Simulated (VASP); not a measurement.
Wanted: the native input for a VASP 6.6.1 run.

- Task: single point
- Functional: PBE
- Potentials or basis: VASP PAW PBE potentials, release 64 (Na_pv, Rh_pv)
- Cutoff: 520 eV
- k mesh: 6 × 6 × 4
- Occupations: gaussian, width 0.1 eV
- Spin: no spin polarisation
- Dipole correction: no
- Further INCAR settings: ALGO = Fast; EDIFF = 1e-06; NBANDS = 26

The structure of Na3Rh lies in POSCAR:

```
Na3Rh
1.0
    4.7111332500      0.0000000000      0.0000000000
   -2.3555666300      4.0799610800      0.0000000000
    0.0000000000      0.0000000000      5.9399716000
Na Rh
3 1
Direct
    0.1600441300      0.8399558700      0.4564600400
    0.1600441300      0.3200882700      0.4564600400
    0.6799117300      0.8399558700      0.4564600400
    0.3333333300      0.6666666700      0.9250780800
```

One way to write it, as run:

INCAR

```
PREC = Accurate ; ENCUT = 520
EDIFF = 1E-6 ; ISMEAR = 0
SIGMA = 0.1 ; LREAL = F
LASPH = T ; NELM = 60
ALGO = Fast ; ISIF = 2
LWAVE = F ; LCHARG = T
GGA = PE ; LELF = T
LVHAR = T ; NBANDS = 26
```

KPOINTS

```
Automatic mesh
0
Gamma
  6 6 4
```

Potentials or basis: VASP PAW PBE potentials, release 64 (Na_pv, Rh_pv).

The run is started by

```bash
$ cat potpaw_PBE.64/Na_pv/POTCAR potpaw_PBE.64/Rh_pv/POTCAR > POTCAR
$ mpirun -np 1 vasp_std > vasp.out
```

It gave:

* Pressure: 4.1 GPa
* Largest force: 0.926 eV/Å
* Band gap on the k mesh: zero (band 18 reaches 1.54 eV, above the bottom of band 19 at 0.96 eV)

Run time: 86 s on 1 thread of AMD EPYC 7R43 64-Core Processor (Zen 3) (shared host), peak memory 0.22 GiB.
